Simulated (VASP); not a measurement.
# GaSb (I-4m2) in VASP: further runs

GaSb is run at these levels: PBE; tasks: single point.

Everything below comes from runs of VASP 6.6.1. Logs are shortened: lines on timing, memory, paths and dates and some standing lists are left out, and cuts for length are marked.

**1. The cell of the first run**

It takes space group I-4m2 (No. 119, tetragonal). The conventional cell has a = 5.661 Å, b = 5.661 Å, c = 3.162 Å, α = 90.00°, β = 90.00°, γ = 90.00°. Within 3.9 Å of Ga (site symmetry -4m2) lie 8 Sb at 2.94 to 3.69 Å and 2 Ga at 3.16 Å. Within 3.9 Å of Sb (site symmetry -4m2) lie 8 Ga at 2.94 to 3.69 Å and 2 Sb at 3.16 Å.

**2. Single point, PBE**

Contents of INCAR:

```
SYSTEM = GaSb
PREC = Accurate
ENCUT = 520
EDIFF = 1E-7
ISMEAR = 0
SIGMA = 0.15
LREAL = .False.
LASPH = .True.
NELM = 100
ALGO = Normal
ISIF = 2
LWAVE = .False.
LCHARG = .False.
GGA = PE
NBANDS = 16
```

Contents of KPOINTS:

```
regular mesh
0
Gamma
  16 16 16
  0 0 0
```

Contents of POSCAR:

```
GaSb
1.0
   -2.8305000000      2.8305000000      1.5811567257
    2.8305000000     -2.8305000000      1.5811567257
    2.8305000000      2.8305000000     -1.5811567257
Ga Sb
1 1
Direct
    0.2500000000      0.7500000000      0.5000000000
    0.0000000000      0.0000000000      0.0000000000
```

Potentials or basis: VASP PAW PBE potentials, release 64 (Ga_d, Sb).

Run with:

```sh
cat potpaw_PBE.64/Ga_d/POTCAR potpaw_PBE.64/Sb/POTCAR > POTCAR
mpirun -np 1 vasp_std > vasp.out
```

OUTCAR:

```text
SYSTEM = GaSb
   PREC = Accurate
   ENCUT = 520
   EDIFF = 1E-7
   ISMEAR = 0
   LREAL = .False.
   LASPH = .True.
   NELM = 100
   ISIF = 2
   GGA = PE

 ion  position               nearest neighbor table
   1  0.250  0.750  0.500-   2 2.94   2 2.94   2 2.94   2 2.94
   2  0.000  0.000  0.000-   1 2.94   1 2.94   1 2.94   1 2.94

  LATTYP: Found a body centered tetragonal cell.
 ALAT       =     5.6610000000
 C/A-ratio  =     0.5586139289

  Lattice vectors:

 A1 = (  -2.8305000000,   2.8305000000,   1.5811567257)
 A2 = (   2.8305000000,  -2.8305000000,   1.5811567257)
 A3 = (   2.8305000000,   2.8305000000,  -1.5811567257)

Analysis of symmetry for initial positions (statically):
=====================================================================
 Subroutine PRICEL returns:
 Original cell was already a primitive cell.

 Routine SETGRP: Setting up the symmetry group for a
 body centered tetragonal supercell.

 Subroutine GETGRP returns: Found  8 space group operations
 (whereof  8 operations were pure point group operations)
 out of a pool of 16 trial point group operations.

The static configuration has the point symmetry D_2d.

Analysis of symmetry for dynamics (positions and initial velocities):
=====================================================================
 Subroutine PRICEL returns:
 Original cell was already a primitive cell.

 Routine SETGRP: Setting up the symmetry group for a
 body centered tetragonal supercell.

 Subroutine GETGRP returns: Found  8 space group operations
 (whereof  8 operations were pure point group operations)
 out of a pool of 16 trial point group operations.

The dynamic configuration has the point symmetry D_2d.

 Subroutine INISYM returns: Found  8 space group operations
 (whereof  8 operations are pure point group operations),
 and found     1 'primitive' translations

----------------------------------------------------------------------------------------

                                     Primitive cell

  volume of cell :      50.6712

  direct lattice vectors                    reciprocal lattice vectors
    -2.830500000  2.830500000  1.581156726     0.000000000  0.176647235  0.316224187
     2.830500000 -2.830500000  1.581156726     0.176647235  0.000000000  0.316224187
     2.830500000  2.830500000 -1.581156726     0.176647235  0.176647235  0.000000000

  length of vectors
     4.303895572  4.303895572  4.303895572     0.362218142  0.362218142  0.249816916

  position of ions in fractional coordinates (direct lattice)
     0.250000000  0.750000000  0.500000000
     0.000000000  0.000000000  0.000000000

  ion indices of the primitive-cell ions
   primitive index   ion index
                 1           1
                 2           2

----------------------------------------------------------------------------------------

 KPOINTS: regular mesh

Automatic generation of k-mesh.
 Grid dimensions read from file:
 generate k-points for:   16   16   16

 Generating k-lattice:

  Cartesian coordinates                     Fractional coordinates (reciprocal lattice)
     0.000000000  0.011040452  0.019764012     0.062500000  0.000000000 -0.000000000
     0.011040452  0.000000000  0.019764012     0.000000000  0.062500000 -0.000000000
     0.011040452  0.011040452  0.000000000     0.000000000  0.000000000  0.062500000

  Length of vectors
     0.022638634  0.022638634  0.015613557

  Shift w.r.t. Gamma in fractional coordinates (k-lattice)
     0.000000000  0.000000000  0.000000000

 Subroutine IBZKPT returns following result:
 ===========================================

 Found    349 irreducible k-points:

 Following reciprocal coordinates:
            Coordinates               Weight
  0.000000  0.000000  0.000000      1.000000
  0.062500  0.000000 -0.000000      8.000000
  0.125000  0.000000 -0.000000      8.000000
  0.187500 -0.000000  0.000000      8.000000
  0.250000  0.000000 -0.000000      8.000000
  0.312500  0.000000  0.000000      8.000000
[... 16 lines left out ...]
 -0.125000  0.062500  0.000000     16.000000
 -0.062500  0.062500  0.000000      4.000000
 [... further k-points ...]
   k-points           NKPTS =    349   k-points in BZ     NKDIM =    349   number of bands    NBANDS=     16
   number of dos      NEDOS =    301   number of ions     NIONS =      2
   total plane-waves  NPLWV =  32768
   dimension x,y,z NGX =    32 NGY =   32 NGZ =   32
   dimension x,y,z NGXF=    64 NGYF=   64 NGZF=   64
   ions per type =               1   1
   NGX,Y,Z   is equivalent  to a cutoff of  12.36, 12.36, 12.36 a.u.
   NGXF,Y,Z  is equivalent  to a cutoff of  24.72, 24.72, 24.72 a.u.
 SYSTEM =  GaSb
   PREC   = accura    normal or accurate (medium, high low for compatibility)
   ISTART =      0    job   : 0-new  1-cont  2-samecut
   ICHARG =      2    charge: 1-file 2-atom 10-const
   ISPIN  =      1    spin polarized calculation?
   LNONCOLLINEAR =      F non collinear calculations
   LSORBIT =      F    spin-orbit coupling
   LASPH  =      T    aspherical Exc in radial PAW
   ENCUT  =  520.0 eV  38.22 Ry    6.18 a.u.   8.00  8.00  8.00*2*pi/ulx,y,z
   NELM   =    100;   NELMIN=  2; NELMDL= -5     # of ELM steps
   EDIFF  = 0.1E-06   stopping-criterion for ELM
   LREAL  =      F    real-space projection
   EDIFFG = 0.1E-05   stopping-criterion for IOM
   NSW    =      0    number of steps for IOM
   IBRION =     -1    ionic relax: 0-MD 1-quasi-New 2-CG
   NFREE  =      0    steps in history (QN), initial steepest desc. (CG)
   ISIF   =      2    stress and relaxation
   ISYM   =      2    0-nonsym 1-usesym 2-fastsym
   POTIM  = 0.5000    time-step for ionic-motion
   TEBEG  =    0.0;   TEEND  =   0.0 temperature during run
   PSTRESS=    0.0 pullay stress
   NELECT =      18.0000    total number of electrons
   NUPDOWN=      -1.0000    fix difference up-down
   EMIN   =  10.00;   EMAX   =-10.00  energy-range for DOS
   EFERMI =   0.00;   METHOD = LEGACY
   ISMEAR =     0;   SIGMA  =   0.15  broadening in eV -4-tet -1-fermi 0-gaus
   EFERMI_NEDOS =   21; number of points for ismear=-14 and -15
   IALGO  =     38    algorithm
   IMIX   =      4    mixing-type and parameters
     AMIX     =   0.40;   BMIX     =  1.00
     AMIX_MAG =   1.60;   BMIX_MAG =  1.00
  volume/ion in A,a.u.               =      25.34       170.97
  Fermi-wavevector in a.u.,A,eV,Ry     =   1.159432  2.191009 18.290072  1.344282
  Thomas-Fermi vector in A             =   2.296025
   LORBIT       =      0    0 simple, 1 ext, 2 COOP (PROOUT), +10 PAW based schemes
   GGA     = PE    functional components
   LHFCALC =     F    Hartree Fock is set to
   AEXX    =    0.0000 exact exchange contribution
   IVDW    =     0    specifies the selected vdW correction
   LEPSILON=     F    determine dielectric tensor
   LRPA    =     F    only Hartree local field effects (RPA)
 non-spin polarized calculation
 Gauss-broadening in eV      SIGMA  =   0.15
  energy-cutoff  :      520.00
  volume of cell :       50.67
 maximum number of plane-waves:      1394
   NGX = 15   NGY = 15   NGZ = 15

 number of electron      18.0000001 magnetization

 Free energy of the ion-electron system (eV)
  ---------------------------------------------------
  ext. energy  EPLUGINS =         0.00000000
  ---------------------------------------------------
  free energy    TOTEN  =        -6.97539312 eV

  energy without entropy =       -6.96566477  energy(sigma->0) =       -6.97052895

 E-fermi :   6.0222     XC(G=0): -10.0140

 val. band max:        6.0193508005   @ k =  -0.2500  -0.3750   0.0625
 cond. band min:       6.0269151542   @ k =   0.1875   0.0625   0.0625
 fundamental gap:      0.0075643537
 Fermi energy:         6.0222420412

 k-point     1 :       0.0000    0.0000    0.0000
  band No.  band energies     occupation
      1      -8.8857      2.00000
      2      -8.7952      2.00000
      3      -8.7888      2.00000
      4      -8.7701      2.00000
      5      -8.7701      2.00000
      6      -5.5823      2.00000
[... 8 lines left out ...]
     15      15.8667      0.00000
     16      16.1813      0.00000

 k-point     2 :       0.0625    0.0000   -0.0000
  band No.  band energies     occupation
      1      -8.8805      2.00000
      2      -8.7955      2.00000
      3      -8.7881      2.00000
      4      -8.7722      2.00000
      5      -8.7722      2.00000
      6      -5.5088      2.00000
[... 8 lines left out ...]
     15      15.9595      0.00000
     16      16.4015      0.00000

 k-point     3 :       0.1250    0.0000   -0.0000
  band No.  band energies     occupation
      1      -8.8657      2.00000
      2      -8.7963      2.00000
      3      -8.7864      2.00000
      4      -8.7783      2.00000
      5      -8.7781      2.00000
      6      -5.2891      2.00000
[... 8 lines left out ...]
     15      15.0497      0.00000
     16      15.4525      0.00000

 k-point     4 :       0.1875   -0.0000    0.0000
  band No.  band energies     occupation
      1      -8.8437      2.00000
      2      -8.7980      2.00000
      3      -8.7891      2.00000
      4      -8.7871      2.00000
      5      -8.7815      2.00000
      6      -4.9255      2.00000
[... 8 lines left out ...]
     15      14.2074      0.00000
     16      15.1274      0.00000
[... 324 lines left out ...]
 k-point    22 :      -0.1875    0.0625   -0.0000
  band No.  band energies     occupation
      1      -8.8650      2.00000
      2      -8.7980      2.00000
      3      -8.7857      2.00000
      4      -8.7783      2.00000
      5      -8.7773      2.00000
      6      -5.1965      2.00000
[... 8 lines left out ...]
     15      15.1863      0.00000
     16      15.4509      0.00000

 k-point    23 :      -0.1250    0.0625    0.0000
  band No.  band energies     occupation
      1      -8.8800      2.00000
      2      -8.7966      2.00000
      3      -8.7874      2.00000
      4      -8.7723      2.00000
      5      -8.7717      2.00000
      6      -5.4466      2.00000
[... 8 lines left out ...]
     15      15.9231      0.00000
     16      16.1857      0.00000

 k-point    24 :      -0.0625    0.0625    0.0000
  band No.  band energies     occupation
      1      -8.8854      2.00000
      2      -8.7958      2.00000
      3      -8.7884      2.00000
      4      -8.7701      2.00000
      5      -8.7699      2.00000
      6      -5.5511      2.00000
[... 8 lines left out ...]
     15      15.7794      0.00000
     16      16.3290      0.00000

 [... further k-points ...]
[... 5 lines left out ...]
  --------------------------------------------------------------------------------------
  -------------------------------------------------------------------------------------
  Total       -0.7988745     -0.7988745     -0.4511735      0.0000000      0.0000000      0.0000000
  in kB      -25.2596829    -25.2596829    -14.2656936      0.0000000      0.0000000      0.0000000
  external PRESSURE =     -21.5950198 kB  Pullay stress =       0.0000000 kB

 VOLUME and BASIS-vectors are now :
 -----------------------------------------------------------------------------
  energy-cutoff  :      520.00
  volume of cell :       50.67
      direct lattice vectors                 reciprocal lattice vectors
    -2.830500000  2.830500000  1.581156726     0.000000000  0.176647235  0.316224187
     2.830500000 -2.830500000  1.581156726     0.176647235  0.000000000  0.316224187
     2.830500000  2.830500000 -1.581156726     0.176647235  0.176647235  0.000000000

 POSITION                                       TOTAL-FORCE (eV/Angst)
 -----------------------------------------------------------------------------------
      2.83050      0.00000      0.79058        -0.000000      0.000000      0.000000
      0.00000      0.00000      0.00000         0.000000     -0.000000     -0.000000
 -----------------------------------------------------------------------------------
    total drift:                                0.000000     -0.000000      0.000000

  FREE ENERGIE OF THE ION-ELECTRON SYSTEM (eV)
  ---------------------------------------------------
  free  energy   TOTEN  =        -6.9753931200 eV

  energy  without entropy=       -6.9656647747  energy(sigma->0) =       -6.97052895
```

It took 2.5 min on 1 thread of Intel Xeon Platinum 8488C (Sapphire Rapids), shared host; peak memory 0.41 GiB.

Results:

```yaml
Free_energy: -6.9754 eV
Pressure: -2.2 GPa
Band_gap_on_the_k_mesh: zero (bands 9 and 10 overlap by 4.40 eV)
```

Stress tensor (GPa, compression positive):
```
-2.53  0.00  0.00
 0.00 -2.53  0.00
 0.00  0.00 -1.43
```

Levels at points of the mesh, in eV from the Fermi level:
```csv
k point,band 7,band 8,band 9,band 10,band 11,band 12
"(0.00, 0.00, 0.00)",-3.39,-1.86,-1.86,3.41,5.15,6.65
"(0.50, 0.00, 0.00)",-5.30,-2.50,-1.25,-1.12,2.52,3.07
"(0.50, 0.50, 0.00)",-7.76,-0.15,1.72,1.72,2.05,4.73
"(0.50, 0.50, 0.50)",-5.90,-4.69,-4.69,3.83,5.40,9.51
```

Caveat: spin-orbit coupling is left out, which moves the levels of the heavy elements.

**3. Single point, PBE**

Contents of INCAR:

```
SYSTEM = GaSb
ALGO = Normal ; EDIFF = 1E-6
ENCUT = 520 ; GGA = PE
ISIF = 2 ; ISMEAR = 0
LASPH = .True. ; LCHARG = .False.
LREAL = .False. ; LWAVE = .False.
NBANDS = 16 ; NELM = 100
PREC = Accurate ; SIGMA = 0.15
```

Contents of KPOINTS:

```
k-points
0
Gamma
  16 16 16
  0 0 0
```

Contents of POSCAR:

```
GaSb
1.0
   -2.9042500000      2.9042500000      1.5021000000
    2.9042500000     -2.9042500000      1.5021000000
    2.9042500000      2.9042500000     -1.5021000000
Ga Sb
1 1
Direct
    0.2500000000      0.7500000000      0.5000000000
    0.0000000000      0.0000000000      0.0000000000
```

Potentials or basis: VASP PAW PBE potentials, release 64 (Ga_d, Sb).

Run with:

```sh
cat potpaw_PBE.64/Ga_d/POTCAR potpaw_PBE.64/Sb/POTCAR > POTCAR
mpirun -np 1 vasp_std > vasp.out
```

OUTCAR:

```text
SYSTEM = GaSb
   EDIFF = 1E-6
   ENCUT = 520
   GGA = PE
   ISIF = 2
   ISMEAR = 0
   LASPH = .True.
   LREAL = .False.
   NELM = 100
   PREC = Accurate

 ion  position               nearest neighbor table
   1  0.250  0.750  0.500-   2 3.00   2 3.00   2 3.00   2 3.00
   2  0.000  0.000  0.000-   1 3.00   1 3.00   1 3.00   1 3.00

  LATTYP: Found a body centered tetragonal cell.
 ALAT       =     5.8085000000
 C/A-ratio  =     0.5172075407

  Lattice vectors:

 A1 = (  -2.9042500000,   2.9042500000,   1.5021000000)
 A2 = (   2.9042500000,  -2.9042500000,   1.5021000000)
 A3 = (   2.9042500000,   2.9042500000,  -1.5021000000)

Analysis of symmetry for initial positions (statically):
=====================================================================
 Subroutine PRICEL returns:
 Original cell was already a primitive cell.

 Routine SETGRP: Setting up the symmetry group for a
 body centered tetragonal supercell.

 Subroutine GETGRP returns: Found  8 space group operations
 (whereof  8 operations were pure point group operations)
 out of a pool of 16 trial point group operations.

The static configuration has the point symmetry D_2d.

Analysis of symmetry for dynamics (positions and initial velocities):
=====================================================================
 Subroutine PRICEL returns:
 Original cell was already a primitive cell.

 Routine SETGRP: Setting up the symmetry group for a
 body centered tetragonal supercell.

 Subroutine GETGRP returns: Found  8 space group operations
 (whereof  8 operations were pure point group operations)
 out of a pool of 16 trial point group operations.

The dynamic configuration has the point symmetry D_2d.

 Subroutine INISYM returns: Found  8 space group operations
 (whereof  8 operations are pure point group operations),
 and found     1 'primitive' translations

----------------------------------------------------------------------------------------
[... 107 lines left out ...]
   EFERMI =   0.00;   METHOD = LEGACY
   ISMEAR =     0;   SIGMA  =   0.15  broadening in eV -4-tet -1-fermi 0-gaus
   EFERMI_NEDOS =   21; number of points for ismear=-14 and -15
   IALGO  =     38    algorithm
   IMIX   =      4    mixing-type and parameters
     AMIX     =   0.40;   BMIX     =  1.00
     AMIX_MAG =   1.60;   BMIX_MAG =  1.00
  volume/ion in A,a.u.               =      25.34       171.00
  Fermi-wavevector in a.u.,A,eV,Ry     =   1.159374  2.190898 18.288231  1.344147
  Thomas-Fermi vector in A             =   2.295967
   LORBIT       =      0    0 simple, 1 ext, 2 COOP (PROOUT), +10 PAW based schemes
   GGA     = PE    functional components
   LHFCALC =     F    Hartree Fock is set to
   AEXX    =    0.0000 exact exchange contribution
   IVDW    =     0    specifies the selected vdW correction
   LEPSILON=     F    determine dielectric tensor
   LRPA    =     F    only Hartree local field effects (RPA)
 non-spin polarized calculation
 Gauss-broadening in eV      SIGMA  =   0.15
  energy-cutoff  :      520.00
  volume of cell :       50.68
 maximum number of plane-waves:      1386
 NGX is ok and might be reduce to    36

 number of electron      18.0000002 magnetization

 Free energy of the ion-electron system (eV)
  ---------------------------------------------------
  ext. energy  EPLUGINS =         0.00000000
  ---------------------------------------------------
  free energy    TOTEN  =        -6.92781875 eV

  energy without entropy =       -6.91833199  energy(sigma->0) =       -6.92307537

 E-fermi :   6.0078     XC(G=0): -10.0113

 val. band max:        5.9915309739   @ k =   0.4375   0.3125   0.0625
 cond. band min:       6.0144701073   @ k =  -0.3750  -0.3750   0.0625
 fundamental gap:      0.0229391334
 Fermi energy:         6.0077765741

 k-point     1 :       0.0000    0.0000    0.0000
  band No.  band energies     occupation
      1      -8.8989      2.00000
      2      -8.7818      2.00000
      3      -8.7767      2.00000
      4      -8.7329      2.00000
      5      -8.7329      2.00000
      6      -5.6688      2.00000
[... 433 lines left out ...]
      3      -8.7763      2.00000
      4      -8.7329      2.00000
      5      -8.7327      2.00000
      6      -5.6406      2.00000
[... 8 lines left out ...]
     15      15.8487      0.00000
     16      16.0613      0.00000

 [... further k-points ...]
[... 5 lines left out ...]
  --------------------------------------------------------------------------------------
  -------------------------------------------------------------------------------------
  Total       -1.1417623     -1.1417623      0.5487672      0.0000000      0.0000000      0.0000000
  in kB      -36.0960307    -36.0960307     17.3488966      0.0000000      0.0000000      0.0000000
  external PRESSURE =     -18.2810549 kB  Pullay stress =       0.0000000 kB

 VOLUME and BASIS-vectors are now :
 -----------------------------------------------------------------------------
  energy-cutoff  :      520.00
  volume of cell :       50.68
      direct lattice vectors                 reciprocal lattice vectors
    -2.904250000  2.904250000  1.502100000     0.000000000  0.172161487  0.332867319
     2.904250000 -2.904250000  1.502100000     0.172161487  0.000000000  0.332867319
     2.904250000  2.904250000 -1.502100000     0.172161487  0.172161487  0.000000000

 POSITION                                       TOTAL-FORCE (eV/Angst)
 -----------------------------------------------------------------------------------
      2.90425      0.00000      0.75105         0.000000     -0.000000      0.000000
      0.00000      0.00000      0.00000        -0.000000      0.000000     -0.000000
 -----------------------------------------------------------------------------------
    total drift:                                0.000000     -0.000000      0.000000

  FREE ENERGIE OF THE ION-ELECTRON SYSTEM (eV)
  ---------------------------------------------------
  free  energy   TOTEN  =        -6.9278187504 eV

  energy  without entropy=       -6.9183319909  energy(sigma->0) =       -6.92307537
```

Wall time 3.5 min (1 thread of Intel Xeon Platinum 8488C (Sapphire Rapids), shared host); peak memory 0.43 GiB.

What came out:

| Property | Result |
| --- | --- |
| Free energy | -6.9278 eV |
| Pressure | -1.8 GPa |
| Band gap on the k mesh | zero (bands 9 and 10 overlap by 3.77 eV) |

Caveat: the stress differs along the axes, from -4 to 2 GPa; spin-orbit coupling is left out, which moves the levels of the heavy elements.

[end of part 1 of 2]

The gap in the log of VASP goes by the Fermi energy; the results here count the filled bands.